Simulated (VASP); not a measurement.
# CdTeH2 in VASP: notebook, part 3 of 3

VASP 6.6.1. Earlier steps stand in the parts before.

## (6) Single point, PBE+D3(BJ)

Contents of INCAR:

```
ALGO = Normal
DIPOL = 0.5 0.5 0.318
EDIFF = 1E-6
ENCUT = 400
GGA = PE
GGA_COMPAT = False
IDIPOL = 3
ISIF = 2
ISMEAR = 0
IVDW = 12
LASPH = True
LCHARG = False
LDIPOL = True
LREAL = False
LWAVE = False
NBANDS = 18
NELM = 120
NELMDL = -8
PREC = Accurate
SIGMA = 0.05
```

Contents of KPOINTS:

```
k-points
0
Gamma
  6 6 1
```

Contents of POSCAR:

```
CdTeH2
1.0
    4.6795477151      0.0000000000      0.0000000000
   -2.3397738575      4.0526071995      0.0000000000
    0.0000000000      0.0000000000     18.5299487853
Cd Te H
1 1 2
Direct
    0.3333333333      0.6666666667      0.2444663414
    0.6666666667      0.3333333333      0.2158667596
   -0.0566918995      0.0566918995      0.4063664111
    0.0566918995     -0.0566918995      0.4063664111
```

Potentials or basis: VASP PAW PBE potentials, release 64 (Cd, Te, H).

On the command line:

```bash
$ cat potpaw_PBE.64/Cd/POTCAR potpaw_PBE.64/Te/POTCAR potpaw_PBE.64/H/POTCAR > POTCAR
$ mpirun -np 1 vasp_std > vasp.out
```

OUTCAR:

```text
EDIFF = 1E-6
   ENCUT = 400
   GGA = PE
   ISIF = 2
   ISMEAR = 0
   IVDW = 12
   LASPH = True
   LREAL = False
   NELM = 120
   NELMDL = -8
   PREC = Accurate
 IVDW          = 12

 ion  position               nearest neighbor table
   1  0.333  0.667  0.244-   2 2.75   2 2.75   2 2.75
   2  0.667  0.333  0.216-   1 2.75   1 2.75   1 2.75
   3  0.943  0.057  0.406-
   4  0.057  0.943  0.406-

  LATTYP: Found a hexagonal cell.
 ALAT       =     4.6795477151
 C/A-ratio  =     3.9597734468

  Lattice vectors:

 A1 = (   4.6795477151,   0.0000000000,   0.0000000000)
 A2 = (  -2.3397738575,   4.0526071995,   0.0000000000)
 A3 = (   0.0000000000,   0.0000000000,  18.5299487853)

Analysis of symmetry for initial positions (statically):
=====================================================================
 Subroutine PRICEL returns:
 Original cell was already a primitive cell.

 Routine SETGRP: Setting up the symmetry group for a
 hexagonal supercell.

 Subroutine GETGRP returns: Found  2 space group operations
 (whereof  2 operations were pure point group operations)
 out of a pool of 24 trial point group operations.

The static configuration has the point symmetry C_1h.

Analysis of symmetry for dynamics (positions and initial velocities):
=====================================================================
 Subroutine PRICEL returns:
 Original cell was already a primitive cell.

 Routine SETGRP: Setting up the symmetry group for a
 hexagonal supercell.

 Subroutine GETGRP returns: Found  2 space group operations
 (whereof  2 operations were pure point group operations)
 out of a pool of 24 trial point group operations.

The dynamic configuration has the point symmetry C_1h.

 Subroutine INISYM returns: Found  2 space group operations
 (whereof  2 operations are pure point group operations),
[... 112 lines left out ...]
   LORBIT       =      0    0 simple, 1 ext, 2 COOP (PROOUT), +10 PAW based schemes
   GGA     = PE    functional components
   LHFCALC =     F    Hartree Fock is set to
   AEXX    =    0.0000 exact exchange contribution
   IVDW    =    12    specifies the selected vdW correction
   LEPSILON=     F    determine dielectric tensor
   LRPA    =     F    only Hartree local field effects (RPA)
 non-spin polarized calculation
 Gauss-broadening in eV      SIGMA  =   0.05
  energy-cutoff  :      400.00
  volume of cell :      351.41
 maximum number of plane-waves:      6399
 NGX is ok and might be reduce to    32
   NGX = 15   NGY = 15   NGZ = 61

 dipolmoment           0.000000      0.000000      0.000012 electrons x Angstroem

 number of electron      20.0000007 magnetization

 dipolmoment           0.000000      0.000000     -0.074754 electrons x Angstroem

 Free energy of the ion-electron system (eV)
  ---------------------------------------------------
  ext. energy  EPLUGINS =         0.00000000
  ---------------------------------------------------
  free energy    TOTEN  =       -10.72920815 eV

  energy without entropy =      -10.72920815  energy(sigma->0) =      -10.72920815

 E-fermi :  -3.5512     XC(G=0):  -2.7289

 val. band max:       -3.8044922818   @ k =   0.0000   0.0000   0.0000
 cond. band min:      -2.5129191286   @ k =   0.0000   0.0000   0.0000
 fundamental gap:      1.2915731532
 Fermi energy:        -3.5512100248

 k-point     1 :       0.0000    0.0000    0.0000
  band No.  band energies     occupation
      1     -14.1697      2.00000
      2     -11.8249      2.00000
      3     -11.8243      2.00000
      4     -11.5634      2.00000
      5     -11.5627      2.00000
      6     -11.3967      2.00000
[... 250 lines left out ...]
      5     -11.5754      2.00000
      6     -11.0270      2.00000
[... 10 lines left out ...]
     17       3.4517      0.00000
     18       3.9987      0.00000

------------------------ aborting loop because EDIFF is reached ----------------------------------------

 vacuum level on the upper side and lower side of the slab       (xc-potential included)        -0.520         0.161

 Edisp (eV)   -0.38333

 E8    (eV) :    -0.1667

  FORCE on cell =-STRESS in cart. coord.  units (eV):
  Direction    XX          YY          ZZ          XY          YZ          ZX
  --------------------------------------------------------------------------------------
  -------------------------------------------------------------------------------------
  Total      -2.56575    -1.02221    -0.35784     1.33674     0.02569    -0.04449
  in kB     -11.69802    -4.66057    -1.63151     6.09462     0.11712    -0.20286
  external pressure =       -6.00 kB  Pullay stress =        0.00 kB

 VOLUME and BASIS-vectors are now :
 -----------------------------------------------------------------------------
  energy-cutoff  :      400.00
  volume of cell :      351.41
      direct lattice vectors                 reciprocal lattice vectors
     4.679547715  0.000000000  0.000000000     0.213695866  0.123377366  0.000000000
    -2.339773857  4.052607199  0.000000000     0.000000000  0.246754731  0.000000000
     0.000000000  0.000000000 18.529948785     0.000000000  0.000000000  0.053966690

 POSITION                                       TOTAL-FORCE (eV/Angst)
 -----------------------------------------------------------------------------------
     -0.00000      2.70174      4.52995         0.004203     -0.002427      0.027155
      2.33977      1.35087      4.00000         0.009022     -0.005209      0.009805
      4.28161      0.22975      7.52995         2.896557     -1.672328     -0.020711
     -1.94184      3.82286      7.52995        -2.909782      1.679964     -0.016248
 -----------------------------------------------------------------------------------
    total drift:                               -0.000017      0.000010     -0.000880

  FREE ENERGIE OF THE ION-ELECTRON SYSTEM (eV)
  ---------------------------------------------------
  free  energy   TOTEN  =       -11.1125372808 eV

  energy  without entropy=      -11.1125372808  energy(sigma->0) =      -11.11253728

 vacuum level on the upper side and lower side of the slab         1.082         1.785
```

OSZICAR:

```text
N       E                     dE             d eps       ncg     rms          rms(c)
DAV:   1     0.120986264311E+03    0.12099E+03   -0.54400E+03   468   0.622E+02
DAV:   2    -0.158140003798E+01   -0.12257E+03   -0.11861E+03   562   0.163E+02
DAV:   3    -0.113238145815E+02   -0.97424E+01   -0.97088E+01   540   0.578E+01
[... 15 lines left out ...]
DAV:  19    -0.107291808699E+02   -0.35119E-04   -0.34369E-06   532   0.562E-03    0.251E-03
DAV:  20    -0.107291958334E+02   -0.14964E-04   -0.40096E-07   436   0.272E-03    0.986E-04
DAV:  21    -0.107292046060E+02   -0.87726E-05   -0.28705E-07   404   0.213E-03    0.915E-04
DAV:  22    -0.107292074701E+02   -0.28641E-05   -0.10901E-07   458   0.168E-03    0.675E-04
DAV:  23    -0.107292081527E+02   -0.68259E-06   -0.21550E-08   458   0.558E-04
   1 F= -.11112537E+02 E0= -.11112537E+02  d E =-.100350E-13
```

stdout:

```text
POSCAR found type information on POSCAR CdTeH
 POSCAR found :  3 types and       4 ions
 scaLAPACK will be used
 LDA part: xc-table for (Slater+PW92), standard interpolation
 POSCAR, INCAR and KPOINTS ok, starting setup
 FFT: planning ... GRIDC
 FFT: planning ... GRID_SOFT
 FFT: planning ... GRID
 WAVECAR not read
 entering main loop
```

It took 80 s on 1 thread of Intel Xeon Platinum 8488C (Sapphire Rapids), shared host; peak memory 0.38 GiB.

What came out:

```
Free energy                : -11.1125 eV
Largest force              : 3.360 eV/Å
Band gap on the k mesh     : 1.29 eV
Dispersion energy per atom : -0.096 eV
```

Forces in eV/Å, atoms in the order of the input:
```
Cd   0.004 -0.002  0.027
Te   0.009 -0.005  0.010
H    2.897 -1.672 -0.021
H   -2.910  1.680 -0.016
```

Caveat: spin-orbit coupling is left out, which moves the levels of the heavy elements.

## (7) The runs side by side

| cell | gap on the mesh (eV) | largest force (eV/Å) |
| --- | --- | --- |
| as given, atomic positions A | 1.28 | 0.05 |
| as given, atomic positions B | 1.90 | 2.72 |
| as given, atomic positions C | 1.52 | 2.98 |
| as given, atomic positions D | 1.35 | 3.21 |
| as given, atomic positions E | 1.29 | 3.36 |

Alike in all rows: task single point; level PBE+D3(BJ); potentials or basis VASP PAW PBE potentials, release 64 (Cd, Te, H); no spin polarisation; k mesh 6 × 6 × 1; cutoff (eV) 400; smearing gaussian 0.05 eV.

Caveats: spin-orbit coupling is left out, which moves the levels of the heavy elements.

Total energies depend on the potentials used, so only differences within one code and one set of settings carry meaning.
